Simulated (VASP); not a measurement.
Mo:

```xyz
1
Lattice="-1.5734 1.5734 1.5734 1.5734 -1.5734 1.5734 1.5734 1.5734 -1.5734" Properties=species:S:1:pos:R:3 pbc="T T T"
Mo    0.0000    0.0000    0.0000
```

| Property | Result |
| --- | --- |
| Program | VASP 6.6.1 |
| Task | relaxation of cell and atoms |
| Functional | PBE |
| Dispersion | D3(BJ) |
| Potentials or basis | VASP PAW PBE potentials, release 64 (Mo_sv) |
| Cutoff | 500 eV |
| k mesh | 18 × 18 × 18 |
| Occupations | gaussian, width 0.1 eV |
| Spin | no spin polarisation |

At the start: pressure -3.7 GPa; volume 15.58 Å³/atom.

**Question.** How do energy, volume and symmetry change on relaxing?

**Answer.** Over 6 steps the energy falls by 2.5 meV/atom and the volume is 15.37 Å³/atom (-1.4 %); space group Im-3m (No. 229, to 0.1 Å) before and after.

The path:
| step | energy change (eV) | largest force (eV/Å) | pressure (GPa) | volume (Å³) |
| --- | --- | --- | --- | --- |
| 1 | 0.0000 | 0.0000 | -3.69 | 15.58 |
| 2 | 0.0180 | 0.0000 | 11.69 | 14.78 |
| 3 | -0.0025 | 0.0000 | -0.05 | 15.37 |
| 4 | -0.0025 | 0.0000 | 0.03 | 15.37 |
| 5 | -0.0025 | 0.0000 | -0.06 | 15.37 |
| 6 | -0.0025 | 0.0000 | 0.00 | 15.37 |

Final structure:
```xyz
1
Lattice="-1.5662 1.5662 1.5662 1.5662 -1.5662 1.5662 1.5662 1.5662 -1.5662" Properties=species:S:1:pos:R:3 pbc="T T T"
Mo    0.0000    0.0000    0.0000
```

Timing: the PBE+D3(BJ) cell relaxation behind this took 85 s of wall time on one MPI rank of Intel Xeon 8481C. Launch command: `mpirun -np 1 vasp_std > vasp.out`. The host was shared with other jobs, which can slow a run.
